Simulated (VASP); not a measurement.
# CaF2 (Fm-3m) in VASP: notebook, part 2 of 2

VASP 6.6.1. Earlier steps stand in the parts before.

## (4) Single point, PBE+D4

This run uses another cell than the first one, of 13.73 Å³/atom.

File INCAR:

```
PREC = Accurate
ENCUT = 600
EDIFF = 1E-6
ISMEAR = 0
SIGMA = 0.01
LREAL = False
LASPH = True
NELM = 120
ALGO = Normal
ISIF = 2
LWAVE = False
LCHARG = False
GGA = PE
IVDW = 13
NBANDS = 19
GGA_COMPAT = False
```

File KPOINTS:

```
Automatic mesh
0
Gamma
  6 6 6
```

File POSCAR:

```
CaF2
1.0
    0.0000000000      2.7413516922      2.7413516922
    2.7413516922      0.0000000000      2.7413516922
    2.7413516922      2.7413516922      0.0000000000
Ca F
1 2
Direct
    0.0000000000      0.0000000000      0.0000000000
    0.2500000000      0.2500000000      0.2500000000
    0.7500000000      0.7500000000      0.7500000000
```

Started as:

```
$ cat potpaw_PBE.64/Ca_sv/POTCAR potpaw_PBE.64/F/POTCAR > POTCAR
$ mpirun -np 1 vasp_std > vasp.out
```

It took 22 s on 1 thread of AMD EPYC 7R43 (Zen 3), shared host; peak memory 0.14 GiB.

It converged, with:

| Item | Value |
| --- | --- |
| Free energy | -17.6432 eV |
| Pressure | 0.2 GPa |
| Band gap on the k mesh | 7.21 eV (least direct gap 7.47 eV) |
| Dispersion energy per atom | -0.101 eV |

Levels at points of the mesh, in eV from the valence-band top:
```
           k point  band 8  band 9  band 10  band 11  band 12  band 13  band 14  band 15  band 16  band 17
(0.00, 0.00, 0.00)   -2.07   -2.07    -0.25    -0.25    -0.25     7.21     9.12     9.12    11.14    11.14
(0.50, 0.00, 0.00)   -1.48   -1.28    -1.22    -0.83    -0.83     9.33     9.33     9.67    10.68    10.88
(0.50, 0.50, 0.00)   -1.63   -1.63    -0.36    -0.36     0.00     8.09     9.45    10.02    10.79    10.79
```

A k mesh can miss the band edges. PBE gaps usually lie below the measured ones, often by a third to a half.

## (5) Relaxation of cell and atoms, PBE+D4

This run uses another cell than the first one, of 13.58 Å³/atom.

File INCAR:

```
SYSTEM = CaF2
ALGO = Normal
EDIFF = 1E-7
EDIFFG = -0.02
ENCUT = 600
GGA = PE
GGA_COMPAT = .FALSE.
IBRION = 2
ISIF = 3
ISMEAR = 0
IVDW = 13
LASPH = .TRUE.
LCHARG = .FALSE.
LREAL = .FALSE.
LWAVE = .FALSE.
NELM = 120
NELMIN = 4
NSW = 80
PREC = Accurate
SIGMA = 0.01
```

File KPOINTS:

```
k-points
0
G
  6 6 6
  0 0 0
```

File POSCAR:

```
CaF2
1.0
    0.0000000000      2.7310000000      2.7310000000
    2.7310000000      0.0000000000      2.7310000000
    2.7310000000      2.7310000000      0.0000000000
Ca F
1 2
Direct
    0.0000000000      0.0000000000      0.0000000000
    0.2500000000      0.2500000000      0.2500000000
    0.7500000000      0.7500000000      0.7500000000
```

Potentials or basis: VASP PAW PBE potentials, release 64 (Ca_sv, F).

Started as:

```
$ cat potpaw_PBE.64/Ca_sv/POTCAR potpaw_PBE.64/F/POTCAR > POTCAR
$ mpirun -np 1 vasp_std > vasp.out
```

OUTCAR:

```text
SYSTEM = CaF2
   EDIFF = 1E-7
   EDIFFG = -0.02
   ENCUT = 600
   GGA = PE
   IBRION = 2
   ISIF = 3
   ISMEAR = 0
   IVDW = 13
   LASPH = .TRUE.
   LREAL = .FALSE.
   NELM = 120
   NELMIN = 4
   NSW = 80
   PREC = Accurate

 ion  position               nearest neighbor table
   1  0.000  0.000  0.000-   3 2.37   3 2.37   3 2.37   2 2.37   3 2.37   2 2.37   2 2.37   2 2.37

   2  0.250  0.250  0.250-   1 2.37   1 2.37   1 2.37   1 2.37
   3  0.750  0.750  0.750-   1 2.37   1 2.37   1 2.37   1 2.37

  LATTYP: Found a face centered cubic cell.
 ALAT       =     5.4620000000

  Lattice vectors:

 A1 = (   0.0000000000,   2.7310000000,   2.7310000000)
 A2 = (   2.7310000000,   0.0000000000,   2.7310000000)
 A3 = (   2.7310000000,   2.7310000000,   0.0000000000)

Analysis of symmetry for initial positions (statically):
=====================================================================
 Subroutine PRICEL returns:
 Original cell was already a primitive cell.

 Routine SETGRP: Setting up the symmetry group for a
 face centered cubic supercell.

 Subroutine GETGRP returns: Found 48 space group operations
 (whereof 48 operations were pure point group operations)
 out of a pool of 48 trial point group operations.

The static configuration has the point symmetry O_h .

Analysis of symmetry for dynamics (positions and initial velocities):
=====================================================================
 Subroutine PRICEL returns:
 Original cell was already a primitive cell.

 Routine SETGRP: Setting up the symmetry group for a
 face centered cubic supercell.

 Subroutine GETGRP returns: Found 48 space group operations
 (whereof 48 operations were pure point group operations)
 out of a pool of 48 trial point group operations.

[... 169 lines left out ...]
      0.00000      0.00000      0.00000        -0.000000      0.000000      0.000000
      1.36550      1.36550      1.36550         0.000000      0.000000      0.000000
      4.09650      4.09650      4.09650        -0.000000     -0.000000     -0.000000
 -----------------------------------------------------------------------------------
    total drift:                                0.000000     -0.000000      0.000000

  FREE ENERGIE OF THE ION-ELECTRON SYSTEM (eV)
  ---------------------------------------------------
  free  energy   TOTEN  =       -17.6403008007 eV

  energy  without entropy=      -17.6403008007  energy(sigma->0) =      -17.64030080

--------------------------------------- Ionic step        2  -------------------------------------------

 number of electron      23.9999995 magnetization

 Free energy of the ion-electron system (eV)
  ---------------------------------------------------
  ext. energy  EPLUGINS =         0.00000000
  ---------------------------------------------------
  free energy    TOTEN  =       -17.33964719 eV

  energy without entropy =      -17.33964719  energy(sigma->0) =      -17.33964719

 E-fermi :  -0.9737     XC(G=0):  -9.5655

 val. band max:       -1.0410095055   @ k =   0.5000   0.5000   0.0000
 cond. band min:       6.1603752550   @ k =   0.0000   0.0000   0.0000
 fundamental gap:      7.2013847605
 Fermi energy:        -0.9736922705

 k-point     1 :       0.0000    0.0000    0.0000
  band No.  band energies     occupation
      1     -37.1295      2.00000
      2     -20.9435      2.00000
      3     -20.1921      2.00000
      4     -18.0688      2.00000
      5     -18.0688      2.00000
      6     -18.0688      2.00000
[... 281 lines left out ...]
      3     -20.7224      2.00000
      4     -18.1684      2.00000
      5     -17.9358      2.00000
      6     -17.5720      2.00000
[... 8 lines left out ...]
     15       8.7381      0.00000
     16       9.1453      0.00000

------------------------ aborting loop because EDIFF is reached ----------------------------------------

  DFT-D4 for vdW energy calculation

  Edisp (eV):   -0.30244

  FORCE on cell =-STRESS in cart. coord.  units (eV):
  Direction    XX          YY          ZZ          XY          YZ          ZX
  --------------------------------------------------------------------------------------
  -------------------------------------------------------------------------------------
  Total      -0.00340    -0.00340    -0.00340     0.00000    -0.00000     0.00000
  in kB      -0.13182    -0.13182    -0.13182     0.00000    -0.00000     0.00000
  external pressure =       -0.13 kB  Pullay stress =        0.00 kB

 VOLUME and BASIS-vectors are now :
 -----------------------------------------------------------------------------
  energy-cutoff  :      600.00
  volume of cell :       41.28
      direct lattice vectors                 reciprocal lattice vectors
     0.000000000  2.743113420  2.743113420    -0.182274636  0.182274636  0.182274636
     2.743113420 -0.000000000  2.743113420     0.182274636 -0.182274636  0.182274636
     2.743113420  2.743113420 -0.000000000     0.182274636  0.182274636 -0.182274636

 POSITION                                       TOTAL-FORCE (eV/Angst)
 -----------------------------------------------------------------------------------
      5.48623      2.74311      2.74311         0.000000      0.000000      0.000000
      1.37156      1.37156      1.37156        -0.000000      0.000000     -0.000000
      4.11467      4.11467      4.11467         0.000000     -0.000000     -0.000000
 -----------------------------------------------------------------------------------
    total drift:                                0.000000     -0.000000      0.000000

  FREE ENERGIE OF THE ION-ELECTRON SYSTEM (eV)
  ---------------------------------------------------
  free  energy   TOTEN  =       -17.6420826485 eV

  energy  without entropy=      -17.6420826485  energy(sigma->0) =      -17.64208265

 reached required accuracy - stopping structural energy minimisation
```

OSZICAR:

```text
N       E                     dE             d eps       ncg     rms          rms(c)
DAV:   1     0.242421168539E+03    0.24242E+03   -0.15163E+04   512   0.171E+03
DAV:   2    -0.782958402120E+01   -0.25025E+03   -0.24688E+03   648   0.414E+02
DAV:   3    -0.182637851071E+02   -0.10434E+02   -0.10425E+02   640   0.959E+01
[... 19 lines left out ...]
DAV:   6    -0.173396504957E+02   -0.65437E-04   -0.13537E-04   864   0.101E-01    0.102E-02
DAV:   7    -0.173396481861E+02    0.23096E-05   -0.40532E-06   656   0.253E-02    0.298E-03
DAV:   8    -0.173396470491E+02    0.11370E-05   -0.76993E-07   792   0.953E-03    0.100E-03
DAV:   9    -0.173396471657E+02   -0.11657E-06   -0.24578E-08   272   0.183E-03    0.385E-04
DAV:  10    -0.173396471938E+02   -0.28083E-07   -0.44632E-09   256   0.754E-04
   2 F= -.17642083E+02 E0= -.17642083E+02  d E =-.178185E-02
```

CONTCAR:

```text
CaF2
   1.00000000000000
     0.0000000000000000    2.7431134196431550    2.7431134196431550
     2.7431134196431550   -0.0000000000000000    2.7431134196431550
     2.7431134196431550    2.7431134196431550   -0.0000000000000000
  Ca              F
     1     2
Direct
     0.0000000000000000    1.0000000000000000    1.0000000000000000
     0.2500000000000000    0.2500000000000000    0.2500000000000000
     0.7500000000000000    0.7500000000000000    0.7500000000000000

  0.00000000E+00  0.00000000E+00  0.00000000E+00
  0.00000000E+00  0.00000000E+00  0.00000000E+00
  0.00000000E+00  0.00000000E+00  0.00000000E+00
```

Run time: 28 s. Hardware: 1 thread of AMD EPYC 7R43 (Zen 3), shared host; peak memory 0.16 GiB.

What came out:

```
Free energy                           : -17.6421 eV
Relaxed volume                        : 13.76 Å³/atom
Relaxed cell                          : a = 3.879 Å, b = 3.879 Å, c = 3.879 Å, α = 60.00°, β = 60.00°, γ = 60.00°
Space group after relaxing (to 0.1 Å) : Fm-3m (No. 225)
Energy gained by relaxing             : 0.6 meV/atom
Ionic steps                           : 2
Pressure after relaxing               : 0.0 GPa
Band gap on the k mesh                : 7.20 eV (least direct gap 7.46 eV)
Dispersion energy per atom            : -0.101 eV
```

The path:
| step | energy change (eV) | largest force (eV/Å) | pressure (GPa) | volume (Å³) |
| --- | --- | --- | --- | --- |
| 1 | 0.0000 | 0.0000 | 1.08 | 40.74 |
| 2 | -0.0018 | 0.0000 | -0.01 | 41.28 |

Final structure:
```
Ca F
1.0
     0.00000    2.74311    2.74311
     2.74311    0.00000    2.74311
     2.74311    2.74311    0.00000
Ca F
1 2
Direct
  0.00000 0.00000 0.00000
  0.25000 0.25000 0.25000
  0.75000 0.75000 0.75000
```

## (6) Overview

| task | level | potentials or basis | cell | gap on the mesh (eV) | pressure (GPa) |
| --- | --- | --- | --- | --- | --- |
| single point | LDA | VASP PAW LDA potentials, release 64 (Ca_sv, F) | a = 3.766 Å, angles 60.0°, 3 atoms | 7.36 | 0.5 |
| single point | PBEsol | VASP PAW PBE potentials, release 64 (Ca_sv, F) | a = 3.833 Å, angles 60.0°, 3 atoms | 7.23 | 0.3 |
| single point | PBE+D4 | VASP PAW PBE potentials, release 64 (Ca_sv, F) | a = 3.877 Å, angles 60.0°, 3 atoms | 7.21 | 0.2 |
| relaxation of cell and atoms | PBE+D4 | VASP PAW PBE potentials, release 64 (Ca_sv, F) | relaxed from a = 3.862 Å, angles 60.0°, 3 atoms | 7.20 | 0.0 |

Alike in all rows: no spin polarisation; k mesh 6 × 6 × 6; cutoff (eV) 600; smearing gaussian 0.01 eV.

Caveats: the PAW data sets were made with another functional, which shifts forces and pressure a little (at least some runs).

Total energies depend on the potentials used, so only differences within one code and one set of settings carry meaning.
